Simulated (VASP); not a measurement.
Here is a VASP 6.6.1 calculation.

The input INCAR:

```
SYSTEM = Be
  PREC = Accurate
  ENCUT = 600
  EDIFF = 1E-6
  ISMEAR = 0
  SIGMA = 0.1
  LREAL = .FALSE.
  LASPH = .TRUE.
  NELM = 80
  ALGO = Fast
  ISIF = 3
  LWAVE = .FALSE.
  LCHARG = .FALSE.
  GGA = PS
  IBRION = 2
  NSW = 100
  EDIFFG = -0.015
```

Contents of KPOINTS:

```
regular mesh
0
G
  12 12 2
  0 0 0
```

POSCAR

```
Be
1.0
    2.2131104786      0.0375847056     -0.0185337614
   -1.0740059295      1.9687448709      0.0403656253
   -0.1181097750      0.2288413494     14.2971451644
Be
8
Direct
    0.0614867161     -0.0934789335      0.0101534402
    0.0684996542     -0.0564864080      0.4973347253
    0.0762294850      0.2329813484      0.2491202188
   -0.1004053337     -0.0597337511      0.7440344814
    0.3850666834      0.6849332212      0.3687334238
    0.3541918388      0.6606064629      0.8791816510
    0.6123861744      0.2848143013      0.1330200560
    0.5425447817      0.3463637588      0.6184220035
```

Potentials or basis: VASP PAW PBE potentials, release 64 (Be).

Launch:

```bash
$ cat potpaw_PBE.64/Be/POTCAR > POTCAR
$ mpirun -np 1 vasp_std > vasp.out
```

(1) Estimate the band gap on the k mesh.

(2) Estimate the relaxed volume.

(3) Estimate the space group after relaxing (to 0.1 Å).

(4) What does it give for the relaxed cell?

## Answers

(1) zero (bands 8 and 9 overlap by 1.45 eV).

(2) 7.85 Å³/atom.

(3) P6_3/mmc (No. 194).

(4) a = 2.250 Å, b = 2.250 Å, c = 14.322 Å, α = 89.99°, β = 90.02°, γ = 119.98°.

Caveat: the PAW data sets were made with another functional, which shifts forces and pressure a little.

Cost: the PBEsol cell relaxation behind this (8 atoms in its input) took 43 min of wall time on one MPI rank of Intel Xeon 8259CL. The host was shared with other jobs.
